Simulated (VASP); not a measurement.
Here is a VASP 6.6.1 calculation.

The input INCAR:

```
PREC     = Accurate       # precision mode
ENCUT    = 600            # plane-wave cutoff, eV
EDIFF    = 1E-6           # SCF threshold, eV
ISMEAR   = 0              # smearing method
SIGMA    = 0.2            # smearing width, eV
LREAL    = F              # projectors in reciprocal space
LASPH    = T              # aspherical terms in the spheres
NELM     = 60             # most SCF steps
ALGO     = Normal         # electronic algorithm
ISIF     = 3              # what is computed and relaxed
LWAVE    = F              # write WAVECAR
LCHARG   = F              # write CHGCAR
GGA      = PE             # functional
IBRION   = 2              # ionic algorithm
NSW      = 36             # ionic steps
EDIFFG   = -0.08          # ionic threshold
```

The input KPOINTS:

```
Automatic mesh
0
Gamma
  5 5 4
```

Contents of POSCAR:

```
La2O
1.0
    3.9322780000      0.0000000000      0.0000000000
    0.8776896300      3.9261420900      0.0000000000
    1.4889426400      0.1867764000      5.6215555000
La O
2 1
Direct
    0.5000000000      0.5000000000      0.5000000000
    0.5000000000      0.0000000000      0.0000000000
    0.5000000000      0.0000000000      0.5000000000
```

Potentials or basis: VASP PAW PBE potentials, release 64 (La, O).

Command:

```bash
$ cat potpaw_PBE.64/La/POTCAR potpaw_PBE.64/O/POTCAR > POTCAR
$ mpirun -np 1 vasp_std > vasp.out
```

Question: Predict the band gap on the k mesh.

Answer: Zero (bands 14 and 15 overlap by 1.76 eV).

Question: What does it give for the relaxed volume?

Answer: 23.14 Å³/atom.

Question: Predict the space group after relaxing (to 0.1 Å).

Answer: Cmmm (No. 65).

Step by step:
| step | energy change (eV) | largest force (eV/Å) | pressure (GPa) | volume (Å³) |
| --- | --- | --- | --- | --- |
| 1 | 0.0000 | 0.0000 | 12.18 | 86.79 |
| 2 | 0.0803 | 0.0000 | -10.11 | 114.61 |
| 3 | -1.0157 | 0.0000 | -3.07 | 98.72 |
| 4 | -1.0216 | 0.0000 | -2.48 | 98.00 |
| 5 | -1.0222 | 0.0000 | -2.23 | 97.69 |
| 6 | -1.1826 | 0.0000 | -1.71 | 92.93 |
| 7 | -1.4721 | 0.0000 | 3.44 | 78.70 |
| 8 | -1.5276 | 0.0000 | 2.71 | 78.37 |
| 9 | -1.5309 | 0.0000 | 2.59 | 78.12 |
| 10 | -1.5787 | 0.0000 | 0.61 | 80.04 |
| 11 | -1.5996 | 0.0000 | -1.77 | 82.69 |
| 12 | -1.6457 | 0.0000 | -1.97 | 82.72 |
| 13 | -1.7667 | 0.0000 | -2.44 | 82.61 |
| 14 | -2.0189 | 0.0000 | -3.17 | 81.52 |
| 15 | -1.7851 | 0.0000 | -2.80 | 75.59 |
| 16 | -2.1125 | 0.0000 | -3.42 | 80.44 |
| 17 | -2.1820 | 0.0000 | -3.13 | 78.91 |
| 18 | -2.2486 | 0.0000 | -2.49 | 76.55 |
| 19 | -2.1893 | 0.0000 | -0.29 | 71.55 |
| 20 | -2.2607 | 0.0000 | -1.99 | 75.18 |
| 21 | -2.3337 | 0.0000 | -1.33 | 73.75 |
| 22 | -2.4875 | 0.0000 | 1.24 | 69.42 |
| 23 | -2.2216 | 0.0000 | 12.47 | 60.64 |
| 24 | -2.5106 | 0.0000 | 2.72 | 67.63 |
| 25 | -2.5584 | 0.0000 | 0.33 | 69.15 |
| 26 | -2.5621 | 0.0000 | -0.49 | 69.75 |
| 27 | -2.5621 | 0.0000 | -0.41 | 69.71 |
| 28 | -2.5645 | 0.0000 | -0.19 | 69.43 |

Caveat: the volume moved by over 15 % at a fixed basis, so the end points are rough; spin-orbit coupling is left out, which moves the levels of the heavy elements.

Run time: the PBE cell relaxation behind this (3 atoms in its input) took 32 min (wall time) on one MPI rank of Intel Xeon Platinum 8488C (Sapphire Rapids). The host was shared with other jobs.
